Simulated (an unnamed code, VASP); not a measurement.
## One calculation of Cu3O2, two programs

Contents of INCAR:

```
SYSTEM = Cu3O2
  PREC = Accurate
  ENCUT = 520
  EDIFF = 1E-6
  ISMEAR = 0
  SIGMA = 0.15
  LREAL = .FALSE.
  LASPH = .TRUE.
  NELM = 80
  ALGO = Normal
  ISIF = 2
  LWAVE = .FALSE.
  LCHARG = .FALSE.
  NBANDS = 30
```

Contents of KPOINTS:

```
Automatic mesh
0
G
  14 14 14
  0 0 0
```

The input POSCAR:

```
Cu3O2
1.0
   -2.0136500000      2.0136500000      3.6842000000
    2.0136500000     -2.0136500000      3.6842000000
    2.0136500000      2.0136500000     -3.6842000000
Cu O
3 2
Direct
    0.2500000000      0.7500000000      0.5000000000
    0.7500000000      0.2500000000      0.5000000000
    0.0000000000      0.0000000000      0.0000000000
    0.0000000000      0.5000000000      0.5000000000
    0.5000000000      0.0000000000      0.5000000000
```

Input for the unnamed code:

```yaml
crystal:
  lattice:
    - [-2.01365, 2.01365, 3.6842]
    - [2.01365, -2.01365, 3.6842]
    - [2.01365, 2.01365, -3.6842]
  atoms:
    - { symbol: Cu, position: [0.25, 0.75, 0.5] }
    - { symbol: Cu, position: [0.75, 0.25, 0.5] }
    - { symbol: Cu, position: [0.0, 0.0, 0.0] }
    - { symbol: O, position: [0.0, 0.5, 0.5] }
    - { symbol: O, position: [0.5, 0.0, 0.5] }
basis:
  ecutwfc: 520.0
kpoints:
  mp_grid: { grid: [14, 14, 14] }
hamiltonian:
  xc: lda
  pseudopotentials: { kind: paw, paw: { folder: soft_1 } }
scf:
  occupations: { method: gaussian, width: 0.15 }
output:
  forces: true
  stress: true
  eigenvalues: true
```

Alike in both runs: task single point; functional LDA; k mesh 14 × 14 × 14; occupations gaussian, width 0.15 eV; no spin polarisation.

|  | VASP | unnamed code |
| --- | --- | --- |
| version | VASP 6.6.1 | unnamed code |
| potentials or method | VASP PAW LDA potentials, release 64 (Cu, O) | scalar-relativistic, plane waves, PAW |
| plane-wave cutoff (eV) | 520 | 520 |
| valence electrons in the cell | 45 | 69 |

The unnamed code gave:

```
gap on the k mesh at the Fermi level (eV)                     : none
pressure (GPa)                                                : -11.7
traceless stress, the component that is largest in VASP (GPa) : -6.56
```

**Question.** Which values does VASP return?

**Answer.** gap on the k mesh at the Fermi level (eV): none; pressure (GPa): -10.7; traceless stress, the component that is largest in VASP (GPa): -5.58.

The unnamed code warns that its potentials were made for another functional, while VASP's fit it. LDA's correlation is that of Perdew and Zunger in VASP and of Perdew and Wang (1992) in the unnamed code. A gap of «none» marks a metal or a gap that the smearing closes. VASP's potentials hold 45 valence electrons a cell and the unnamed code's 69, so a difference there can come from the potentials and not from the codes.

How long it took:

- unnamed code: 27 s of wall time on 4 threads of an Arm Neoverse N1, started by `dft run input.yaml --threads 4 --pin off --max-ram 8192MiB --backend cpu --events-out ev --progress --plain --runs-dir out`.

Each time is that of a single run on a host shared with other jobs, which can slow it. A run may also have computed things that aren't shown. The unnamed code was a development build. These times show the scale of the cost.
